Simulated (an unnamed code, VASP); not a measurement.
## Two plane-wave programs on ZnSe

```
Zn Se
1.0
     0.00224    2.87760    2.87965
     5.68143    2.87772   -2.87522
    -5.68917    2.87993   -2.88658
Zn Se
4 4
Direct
  0.99910 0.99943 0.99932
  0.50019 0.50091 0.00103
  0.50054 0.00032 0.50064
  0.00103 0.49900 0.49966
  0.49876 0.12561 0.87516
  0.99981 0.62496 0.87450
  0.00019 0.12466 0.37443
  0.50039 0.62510 0.37527
```

Change from the starting cell: cell x4, atoms moved at random (sigma 0.1 Å) and cell strained at random (1.5 %), then relaxed without symmetry.

Alike in both runs: functional PBE; k mesh 4 × 2 × 2; occupations gaussian, width 0.1 eV; no spin polarisation.

The unnamed code relaxed the structure, and its values are those at the end. VASP's run is a single point on that final structure, the one shown.

|  | VASP | unnamed code |
| --- | --- | --- |
| version | VASP 6.6.1 | unnamed code |
| potentials or method | VASP PAW PBE potentials, release 64 (Zn, Se), cutoff 520 eV | scalar-relativistic, plane waves, PAW |
| valence electrons in the cell | 72 | 112 |

The unnamed code gave:

* gap on the k mesh at the Fermi level (eV): 1.11
* least direct gap on the mesh (eV): 1.11
* pressure (GPa): 0.0
* rms of the force components (eV/Å): 0.008

Question: What did VASP give for the same quantities?

Answer: gap on the k mesh at the Fermi level (eV): 1.11; least direct gap on the mesh (eV): 1.11; pressure (GPa): 0.2; rms of the force components (eV/Å): 0.008.

VASP's potentials hold 72 valence electrons a cell and the unnamed code's 112, so a difference there can come from the potentials and not from the codes.

The k mesh is coarse, so the values compare programs but aren't converged.

Cost of the runs:

|  | unnamed code | VASP |
| --- | --- | --- |
| wall time | 64 s | not given |
| run on | 1 thread | 1 core |
| processor | Arm Neoverse V1 | Intel Xeon Platinum 8259CL (Skylake/Cascade Lake) |
| launch command | `dft run input.yaml --threads 1 --pin off --max-ram 2560MiB --backend cpu --events-out ev --progress --plain --runs-dir out` | `mpirun -np 1 vasp_std > vasp.out` |

Each time is that of a single run on a shared host, so it is rough. The unnamed code's time covers its whole relaxation, of 4 steps. The unnamed code was a development build. These times show the scale of the cost.
